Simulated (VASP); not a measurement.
# Au (C2/m) in VASP: further runs

The runs below take Au through single point, with LDA.

Program: VASP 6.6.1. These are calculated values, not measurements. Logs are shortened: lines on timing, memory, paths and dates and some standing lists are left out, and cuts for length are marked.

## Step 1: The cell of the first run

Symmetry: C2/m, No. 12, monoclinic system. Conventional cell: a = 5.025 Å, b = 2.709 Å, c = 2.842 Å, α = 90.00°, β = 121.21°, γ = 90.00°. Au (site symmetry 2/m) has 12 Au at 2.71 to 2.97 Å within 3.6 Å.

## Step 2: Single point, LDA

Contents of INCAR:

```
SYSTEM = Au
  PREC = Accurate
  ENCUT = 500
  EDIFF = 1E-6
  ISMEAR = 0
  SIGMA = 0.1
  LREAL = .FALSE.
  LASPH = .TRUE.
  NELM = 120
  ALGO = Normal
  ISIF = 2
  LWAVE = .FALSE.
  LCHARG = .FALSE.
  NBANDS = 30
  GGA_COMPAT = .FALSE.
```

Contents of KPOINTS:

```
Automatic mesh
0
G
  7 7 15
  0 0 0
```

Contents of POSCAR:

```
Au
1.0
    5.2858850917      0.0000000000      0.1224813537
    0.0000000000      5.4182798822      0.0000000000
   -1.7081058700      0.0000000000      2.2709032172
Au
4
Direct
    0.0000000000      0.5000000000      0.0000000000
    0.5000000000      0.7500000000      0.0000000000
    0.0000000000      0.0000000000      0.0000000000
    0.5000000000      0.2500000000      0.0000000000
```

Potentials or basis: VASP PAW LDA potentials, release 64 (Au).

On the command line:

```
$ cat potpaw_LDA.64/Au/POTCAR > POTCAR
$ mpirun -np 1 vasp_std > vasp.out
```

OUTCAR:

```text
SYSTEM = Au
   PREC = Accurate
   ENCUT = 500
   EDIFF = 1E-6
   ISMEAR = 0
   LREAL = .FALSE.
   LASPH = .TRUE.
   NELM = 120
   ISIF = 2

 ion  position               nearest neighbor table
   1  0.000  0.500  0.000-   3 2.71   3 2.71   2 2.85   4 2.85   2 2.85   4 2.85   2 2.97   4 2.97
                             4 2.97   2 2.97
   2  0.500  0.750  0.000-   4 2.71   4 2.71   1 2.85   3 2.85   1 2.85   3 2.85   1 2.97   3 2.97
                             1 2.97   3 2.97
   3  0.000  0.000  0.000-   1 2.71   1 2.71   2 2.85   4 2.85   2 2.85   4 2.85   2 2.97   4 2.97
                             4 2.97   2 2.97
   4  0.500  0.250  0.000-   2 2.71   2 2.71   1 2.85   3 2.85   1 2.85   3 2.85   1 2.97   3 2.97
                             3 2.97   1 2.97

  LATTYP: Found a simple monoclinic cell.
 ALAT       =     2.8415888311
 B/A-ratio  =     1.9067782865
 C/A-ratio  =     1.5148245600
 COS(beta)  =    -0.0552731097

  Lattice vectors:

 A1 = (  -1.7081058700,   0.0000000000,   2.2709032172)
 A2 = (   0.0000000000,  -5.4182798822,   0.0000000000)
 A3 = (   3.5777792217,   0.0000000000,   2.3933845709)

Analysis of symmetry for initial positions (statically):
=====================================================================
 Subroutine PRICEL returns following result:

  LATTYP: Found a base centered monoclinic cell.
 ALAT       =     5.0250630854
 B/A-ratio  =     0.5391255582
 C/A-ratio  =     0.5654832154
 COS(beta)  =    -0.5181358351

  Lattice vectors:

 A1 = (  -0.9348366758,   1.3545699706,  -2.3321438940)
 A2 = (  -0.9348366758,  -1.3545699706,  -2.3321438940)
 A3 = (  -1.7081058700,   0.0000000000,   2.2709032172)

   4 primitive cells build up your supercell.

 Routine SETGRP: Setting up the symmetry group for a
 simple monoclinic supercell.

 Subroutine GETGRP returns: Found  4 space group operations
 (whereof  4 operations were pure point group operations)
 out of a pool of  4 trial point group operations.

The static configuration has the point symmetry C_2h.

Analysis of symmetry for dynamics (positions and initial velocities):
=====================================================================
 Subroutine PRICEL returns following result:

  LATTYP: Found a base centered monoclinic cell.
 ALAT       =     5.0250630854
 B/A-ratio  =     0.5391255582
 C/A-ratio  =     0.5654832154
 COS(beta)  =    -0.5181358351

  Lattice vectors:

 A1 = (  -0.9348366758,   1.3545699706,  -2.3321438940)
 A2 = (  -0.9348366758,  -1.3545699706,  -2.3321438940)
 A3 = (  -1.7081058700,   0.0000000000,   2.2709032172)

   4 primitive cells build up your supercell.

 Routine SETGRP: Setting up the symmetry group for a
 simple monoclinic supercell.

 Subroutine GETGRP returns: Found  4 space group operations
 (whereof  4 operations were pure point group operations)
 out of a pool of  4 trial point group operations.

The dynamic configuration has the point symmetry C_2h.

 Subroutine INISYM returns: Found  4 space group operations
 (whereof  4 operations are pure point group operations),
 and found     4 'primitive' translations

----------------------------------------------------------------------------------------

                                     Primitive cell

  volume of cell :      16.5433

  direct lattice vectors                    reciprocal lattice vectors
    -0.934836676  1.354569971 -2.332143894    -0.185942317  0.369120836 -0.139860282
    -0.934836676 -1.354569971 -2.332143894    -0.185942317 -0.369120836 -0.139860282
    -1.708105870  0.000000000  2.270903217    -0.381913449  0.000000000  0.153089481

  length of vectors
     2.854413172  2.854413172  2.841588831     0.436332024  0.436332024  0.411453851

  position of ions in fractional coordinates (direct lattice)
     0.000000000  0.000000000  0.000000000

  ion indices of the primitive-cell ions
   primitive index   ion index
                 1           1

----------------------------------------------------------------------------------------

 KPOINTS: Automatic mesh

Automatic generation of k-mesh.
 Grid dimensions read from file:
 generate k-points for:    7    7   15

 Generating k-lattice:

  Cartesian coordinates                     Fractional coordinates (reciprocal lattice)
     0.026563188  0.000000000  0.019980040     0.142857143  0.000000000  0.000000000
     0.000000000  0.026365774  0.000000000     0.000000000  0.142857143  0.000000000
    -0.000668588  0.000000000  0.028854003     0.000000000  0.000000000  0.066666667

  Length of vectors
     0.033238607  0.026365774  0.028861748

  Shift w.r.t. Gamma in fractional coordinates (k-lattice)
     0.000000000  0.000000000  0.000000000

 Subroutine IBZKPT returns following result:
 ===========================================

 Found    212 irreducible k-points:

 Following reciprocal coordinates:
            Coordinates               Weight
  0.000000  0.000000  0.000000      1.000000
  0.142857  0.000000  0.000000      2.000000
  0.285714  0.000000 -0.000000      2.000000
  0.428571  0.000000 -0.000000      2.000000
  0.000000  0.142857  0.000000      2.000000
  0.142857  0.142857  0.000000      4.000000
[... 16 lines left out ...]
 -0.142857  0.000000  0.066667      2.000000
 -0.000000  0.142857  0.066667      4.000000
 [... further k-points ...]
   k-points           NKPTS =    212   k-points in BZ     NKDIM =    212   number of bands    NBANDS=     30
   number of dos      NEDOS =    301   number of ions     NIONS =      4
   total plane-waves  NPLWV =  38400
   dimension x,y,z NGX =    40 NGY =   40 NGZ =   24
   dimension x,y,z NGXF=    80 NGYF=   80 NGZF=   48
   ions per type =               4
   NGX,Y,Z   is equivalent  to a cutoff of  12.58, 12.27, 14.04 a.u.
   NGXF,Y,Z  is equivalent  to a cutoff of  25.15, 24.55, 28.08 a.u.
 SYSTEM =  Au
   PREC   = accura    normal or accurate (medium, high low for compatibility)
   ISTART =      0    job   : 0-new  1-cont  2-samecut
   ICHARG =      2    charge: 1-file 2-atom 10-const
   ISPIN  =      1    spin polarized calculation?
   LNONCOLLINEAR =      F non collinear calculations
   LSORBIT =      F    spin-orbit coupling
   LASPH  =      T    aspherical Exc in radial PAW
   ENCUT  =  500.0 eV  36.75 Ry    6.06 a.u.   9.64  9.88  5.18*2*pi/ulx,y,z
   NELM   =    120;   NELMIN=  2; NELMDL= -5     # of ELM steps
   EDIFF  = 0.1E-05   stopping-criterion for ELM
   LREAL  =      F    real-space projection
   EDIFFG = 0.1E-04   stopping-criterion for IOM
   NSW    =      0    number of steps for IOM
   IBRION =     -1    ionic relax: 0-MD 1-quasi-New 2-CG
   NFREE  =      0    steps in history (QN), initial steepest desc. (CG)
   ISIF   =      2    stress and relaxation
   ISYM   =      2    0-nonsym 1-usesym 2-fastsym
   POTIM  = 0.5000    time-step for ionic-motion
   TEBEG  =    0.0;   TEEND  =   0.0 temperature during run
   PSTRESS=    0.0 pullay stress
   NELECT =      44.0000    total number of electrons
   NUPDOWN=      -1.0000    fix difference up-down
   EMIN   =  10.00;   EMAX   =-10.00  energy-range for DOS
   EFERMI =   0.00;   METHOD = LEGACY
   ISMEAR =     0;   SIGMA  =   0.10  broadening in eV -4-tet -1-fermi 0-gaus
   EFERMI_NEDOS =   21; number of points for ismear=-14 and -15
   IALGO  =     38    algorithm
   IMIX   =      4    mixing-type and parameters
     AMIX     =   0.40;   BMIX     =  1.00
     AMIX_MAG =   1.60;   BMIX_MAG =  1.00
  volume/ion in A,a.u.               =      16.54       111.64
  Fermi-wavevector in a.u.,A,eV,Ry     =   1.428889  2.700208 27.779333  2.041723
  Thomas-Fermi vector in A             =   2.548902
   LORBIT       =      0    0 simple, 1 ext, 2 COOP (PROOUT), +10 PAW based schemes
   GGA     = CA    functional components
   LHFCALC =     F    Hartree Fock is set to
   AEXX    =    0.0000 exact exchange contribution
   IVDW    =     0    specifies the selected vdW correction
   LEPSILON=     F    determine dielectric tensor
   LRPA    =     F    only Hartree local field effects (RPA)
 non-spin polarized calculation
 Gauss-broadening in eV      SIGMA  =   0.10
  energy-cutoff  :      500.00
  volume of cell :       66.17
 maximum number of plane-waves:      1693
   NGX = 19   NGY = 19   NGZ = 11

 number of electron      43.9999994 magnetization

 Free energy of the ion-electron system (eV)
  ---------------------------------------------------
  ext. energy  EPLUGINS =         0.00000000
  ---------------------------------------------------
  free energy    TOTEN  =       -17.68713572 eV

  energy without entropy =      -17.68286460  energy(sigma->0) =      -17.68500016

 E-fermi :   9.8363     XC(G=0): -13.1508

 val. band max:        9.8358892336   @ k =  -0.2857   0.2857   0.0667
 cond. band min:       9.8464357741   @ k =   0.2857   0.4286   0.2667
 fundamental gap:      0.0105465405
 Fermi energy:         9.8362899031

 k-point     1 :       0.0000    0.0000    0.0000
  band No.  band energies     occupation
      1      -0.4404      2.00000
      2       2.2387      2.00000
      3       2.7171      2.00000
      4       3.6664      2.00000
      5       3.6664      2.00000
      6       4.0387      2.00000
[... 22 lines left out ...]
     29      19.7912      0.00000
     30      20.0722      0.00000

 k-point     2 :       0.1429    0.0000    0.0000
  band No.  band energies     occupation
      1      -0.2259      2.00000
      2       2.2861      2.00000
      3       2.7903      2.00000
      4       3.0834      2.00000
      5       3.0834      2.00000
      6       4.1465      2.00000
[... 22 lines left out ...]
     29      21.2420      0.00000
     30      21.2420      0.00000

 k-point     3 :       0.2857    0.0000   -0.0000
  band No.  band energies     occupation
      1       0.3900      2.00000
      2       2.3459      2.00000
      3       2.5441      2.00000
      4       2.5441      2.00000
      5       2.9916      2.00000
      6       3.9239      2.00000
[... 682 lines left out ...]
     29      20.3329      0.00000
     30      20.3329      0.00000

 k-point    24 :      -0.0000    0.1429    0.0667
  band No.  band energies     occupation
      1      -0.1378      2.00000
      2       2.4417      2.00000
      3       2.8719      2.00000
      4       3.0533      2.00000
      5       3.6685      2.00000
      6       4.1547      2.00000
[... 22 lines left out ...]
     29      19.9326      0.00000
     30      21.4423      0.00000

 [... further k-points ...]

------------------------ aborting loop because EDIFF is reached ----------------------------------------

  FORCE on cell =-STRESS in cart. coord.  units (eV):
  Direction    XX          YY          ZZ          XY          YZ          ZX
  --------------------------------------------------------------------------------------
  -------------------------------------------------------------------------------------
  Total       -0.9260621      3.4948977      0.2292650      0.0000000      0.0000000     -0.0086618
  in kB      -22.4217173     84.6180930      5.5509389      0.0000000      0.0000000     -0.2097185
  external PRESSURE =      22.5824382 kB  Pullay stress =       0.0000000 kB

 VOLUME and BASIS-vectors are now :
 -----------------------------------------------------------------------------
  energy-cutoff  :      500.00
  volume of cell :       66.17
      direct lattice vectors                 reciprocal lattice vectors
     5.285885092  0.000000000  0.122481354     0.185942317  0.000000000  0.139860282
     0.000000000  5.418279882  0.000000000     0.000000000  0.184560418  0.000000000
    -1.708105870  0.000000000  2.270903217    -0.010028814  0.000000000  0.432810045

 POSITION                                       TOTAL-FORCE (eV/Angst)
 -----------------------------------------------------------------------------------
      0.00000      2.70914      0.00000        -0.000000     -0.000000      0.000000
      2.64294      4.06371      0.06124         0.000000      0.000000     -0.000000
      0.00000      0.00000      0.00000         0.000000      0.000000     -0.000000
      2.64294      1.35457      0.06124         0.000000     -0.000000     -0.000000
 -----------------------------------------------------------------------------------
    total drift:                                0.000000     -0.000000     -0.000000

  FREE ENERGIE OF THE ION-ELECTRON SYSTEM (eV)
  ---------------------------------------------------
  free  energy   TOTEN  =       -17.6871357190 eV

  energy  without entropy=      -17.6828645992  energy(sigma->0) =      -17.68500016
```

It took 7.3 min on 1 thread of AMD EPYC 9755, shared host; peak memory 0.34 GiB.

What came out:

```
Free energy            : -17.6871 eV
Pressure               : 2.3 GPa
Band gap on the k mesh : zero (bands 22 and 23 overlap by 4.12 eV)
```

Levels at points of the mesh, in eV from the Fermi level:
```
           k point  band 18  band 19  band 20  band 21  band 22  band 23  band 24  band 25  band 26  band 27
(0.00, 0.00, 0.00)    -2.79    -2.04    -1.81    -1.67    -0.14     0.61     0.61     4.56     7.72     7.72
```

Caveat: the stress differs along the axes, from -2 to 8 GPa; spin-orbit coupling is left out, which moves the levels of the heavy elements.

## Step 3: Single point, LDA

Contents of INCAR:

```
ALGO     = Normal         # electronic algorithm
EDIFF    = 1E-6           # SCF threshold, eV
ENCUT    = 500            # plane-wave cutoff, eV
GGA      = CA             # functional
GGA_COMPAT= F            
ISIF     = 2              # what is computed and relaxed
ISMEAR   = 0              # smearing method
ISYM     = 0            
LASPH    = T              # aspherical terms in the spheres
LCHARG   = F              # write CHGCAR
LREAL    = F              # projectors in reciprocal space
LWAVE    = F              # write WAVECAR
NBANDS   = 30             # bands
NELM     = 120            # most SCF steps
PREC     = Accurate       # precision mode
SIGMA    = 0.1            # smearing width, eV
```

Contents of KPOINTS:

```
k-points
0
Gamma
  7 7 15
```

POSCAR is that of step 2.

Potentials or basis: VASP PAW LDA potentials, release 64 (Au).

On the command line:

```
$ cat potpaw_LDA.64/Au/POTCAR > POTCAR
$ mpirun -np 1 vasp_std > vasp.out
```

OUTCAR:

```text
EDIFF = 1E-6
   ENCUT = 500
   GGA = CA
   ISIF = 2
   ISMEAR = 0
   ISYM = 0
   LASPH = T
   LREAL = F
   NELM = 120
   PREC = Accurate

 ion  position               nearest neighbor table
   1  0.000  0.500  0.000-   3 2.71   3 2.71   2 2.85   4 2.85   2 2.85   4 2.85   2 2.97   4 2.97
                             4 2.97   2 2.97
   2  0.500  0.750  0.000-   4 2.71   4 2.71   1 2.85   3 2.85   1 2.85   3 2.85   1 2.97   3 2.97
                             1 2.97   3 2.97
   3  0.000  0.000  0.000-   1 2.71   1 2.71   2 2.85   4 2.85   2 2.85   4 2.85   2 2.97   4 2.97
                             4 2.97   2 2.97
   4  0.500  0.250  0.000-   2 2.71   2 2.71   1 2.85   3 2.85   1 2.85   3 2.85   1 2.97   3 2.97
                             3 2.97   1 2.97

IMPORTANT INFORMATION: All symmetrisations will be switched off!
NOSYMM: (Re-)initialisation of all symmetry stuff for point group C_1.

----------------------------------------------------------------------------------------

                                     Primitive cell

  volume of cell :      66.1732

[... 141 lines left out ...]

 val. band max:        9.8358884663   @ k =   0.2857   0.2857  -0.0667
 cond. band min:       9.8464348493   @ k =   0.2857   0.4286   0.2667
 fundamental gap:      0.0105463830
 Fermi energy:         9.8362891664

 k-point     1 :       0.0000    0.0000    0.0000
  band No.  band energies     occupation
      1      -0.4404      2.00000
      2       2.2387      2.00000
      3       2.7171      2.00000
      4       3.6664      2.00000
      5       3.6664      2.00000
      6       4.0387      2.00000
[... 781 lines left out ...]
     29      23.2321      0.00000
     30      23.2766      0.00000

 [... further k-points ...]

------------------------ aborting loop because EDIFF is reached ----------------------------------------

  FORCE on cell =-STRESS in cart. coord.  units (eV):
  Direction    XX          YY          ZZ          XY          YZ          ZX
  --------------------------------------------------------------------------------------
  -------------------------------------------------------------------------------------
  Total       -0.9259837      3.4949670      0.2293409      0.0000002     -0.0000010     -0.0086593
  in kB      -22.4198195     84.6197705      5.5527781      0.0000056     -0.0000235     -0.2096575
  external PRESSURE =      22.5842430 kB  Pullay stress =       0.0000000 kB

 VOLUME and BASIS-vectors are now :
 -----------------------------------------------------------------------------
  energy-cutoff  :      500.00
  volume of cell :       66.17
      direct lattice vectors                 reciprocal lattice vectors
     5.285885092  0.000000000  0.122481354     0.185942317  0.000000000  0.139860282
     0.000000000  5.418279882  0.000000000     0.000000000  0.184560418  0.000000000
    -1.708105870  0.000000000  2.270903217    -0.010028814  0.000000000  0.432810045

 POSITION                                       TOTAL-FORCE (eV/Angst)
 -----------------------------------------------------------------------------------
      0.00000      2.70914      0.00000         0.000000     -0.000002     -0.000000
      2.64294      4.06371      0.06124         0.000000     -0.000005     -0.000000
      0.00000      0.00000      0.00000         0.000000      0.000002      0.000000
      2.64294      1.35457      0.06124        -0.000000      0.000005     -0.000000
 -----------------------------------------------------------------------------------
    total drift:                                0.000000      0.000000      0.000000

  FREE ENERGIE OF THE ION-ELECTRON SYSTEM (eV)
  ---------------------------------------------------
  free  energy   TOTEN  =       -17.6871357189 eV

  energy  without entropy=      -17.6828645998  energy(sigma->0) =      -17.68500016
```

OSZICAR:

```text
N       E                     dE             d eps       ncg     rms          rms(c)
DAV:   1     0.282169866652E+03    0.28217E+03   -0.22334E+04 22272   0.138E+03
DAV:   2    -0.118861975519E+02   -0.29406E+03   -0.27978E+03 24038   0.319E+02
DAV:   3    -0.189708744710E+02   -0.70847E+01   -0.70178E+01 25402   0.500E+01
DAV:   4    -0.190123660107E+02   -0.41492E-01   -0.41484E-01 23844   0.406E+00
DAV:   5    -0.190127356003E+02   -0.36959E-03   -0.36958E-03 25362   0.415E-01    0.212E+01
DAV:   6    -0.178000415734E+02    0.12127E+01   -0.26125E+00 23868   0.115E+01    0.130E+01
DAV:   7    -0.177011014463E+02    0.98940E-01   -0.32605E-01 24654   0.391E+00    0.457E+00
DAV:   8    -0.176871483032E+02    0.13953E-01   -0.36561E-02 23358   0.137E+00    0.589E-01
DAV:   9    -0.176871280283E+02    0.20275E-04   -0.12499E-04 25224   0.805E-02    0.234E-02
DAV:  10    -0.176871357947E+02   -0.77663E-05   -0.31932E-06 23212   0.130E-02    0.922E-03
DAV:  11    -0.176871357189E+02    0.75824E-07   -0.74493E-07 14226   0.582E-03
   1 F= -.17687136E+02 E0= -.17685000E+02  d E =-.427112E-02
```

stdout:

```text
POSCAR found type information on POSCAR Au
 POSCAR found :  1 types and       4 ions
 scaLAPACK will be used
 LDA part: xc-table for (Slater(with rela. corr.)+CA(PZ))
 , standard interpolation
 POSCAR, INCAR and KPOINTS ok, starting setup
 FFT: planning ... GRIDC
 FFT: planning ... GRID_SOFT
 FFT: planning ... GRID
 WAVECAR not read
 entering main loop
```

It took 13 min on 1 thread of AMD EPYC 9755, shared host; peak memory 0.5 GiB.

Results:

```yaml
Free_energy: -17.6871 eV
Pressure: 2.3 GPa
Band_gap_on_the_k_mesh: zero (bands 22 and 23 overlap by 4.12 eV)
```

Stress tensor (GPa, compression positive):
```
-2.24  0.00 -0.02
 0.00  8.46  0.00
-0.02  0.00  0.56
```

Levels at points of the mesh, in eV from the Fermi level:
```tsv
k point	band 20	band 21	band 22	band 23	band 24	band 25
(0.00, 0.00, 0.00)	-1.81	-1.67	-0.14	0.61	0.61	4.56
```

Caveat: the stress differs along the axes, from -2 to 8 GPa; spin-orbit coupling is left out, which moves the levels of the heavy elements.
